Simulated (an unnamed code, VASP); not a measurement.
## One calculation of MgO2, two programs

```
CELL_PARAMETERS angstrom
4.92899 0.00000 0.00000
0.00000 4.92899 0.00000
0.00000 0.00000 4.92899
ATOMIC_POSITIONS crystal
Mg 0.00000 0.50000 0.50000
Mg 0.50000 0.50000 0.00000
Mg 0.50000 0.00000 0.50000
Mg 0.00000 0.00000 0.00000
O 0.41220 0.08780 0.91220
O 0.08780 0.91220 0.41220
O 0.91220 0.41220 0.08780
O 0.58780 0.58780 0.58780
O 0.41220 0.41220 0.41220
O 0.08780 0.58780 0.91220
O 0.91220 0.08780 0.58780
O 0.58780 0.91220 0.08780
```

Alike in both runs: functional r2SCAN; k mesh 6 × 6 × 6; occupations gaussian, width 0.02 eV; no spin polarisation.

The unnamed code relaxed the structure, and its values are those at the end. VASP's run is a single point on that final structure, the one shown.

|  | VASP | unnamed code |
| --- | --- | --- |
| version | VASP 6.6.1 | unnamed code |
| potentials or method | VASP PAW PBE potentials, release 64 (Mg, O) | scalar-relativistic, plane waves, PAW |
| plane-wave cutoff (eV) | 520 | 500 |
| valence electrons in the cell | 56 | 88 |

The unnamed code gave:

| Item | Value |
| --- | --- |
| gap on the k mesh at the Fermi level (eV) | 4.51 |
| least direct gap on the mesh (eV) | 4.62 |
| pressure (GPa) | -7.3 |
| rms of the force components (eV/Å) | 0.001 |

**Question.** Which values does VASP return?

**Answer.** gap on the k mesh at the Fermi level (eV): 4.47; least direct gap on the mesh (eV): 4.58; pressure (GPa): -7.7; rms of the force components (eV/Å): 0.122.

VASP's potentials were made for PBE, not for r2SCAN. The functional is the same, so the differences come from potentials, cutoffs and numerics. VASP's potentials hold 56 valence electrons a cell and the unnamed code's 88, so a difference there can come from the potentials and not from the codes. The unnamed code's warnings: stress scf threshold loose.

How long it took:

- unnamed code: 23 s of wall time on 4 threads of an Intel Xeon at 2.7 GHz, started by `dft run input.yaml --threads 4 --pin off --max-ram 10240MiB --backend cpu --events-out ev --progress --plain --runs-dir out`.

Each run was timed once on a host shared with other jobs, which can slow it. The unnamed code's time covers its whole relaxation, of 4 steps. The unnamed code was a development build. These times show the scale of the cost.
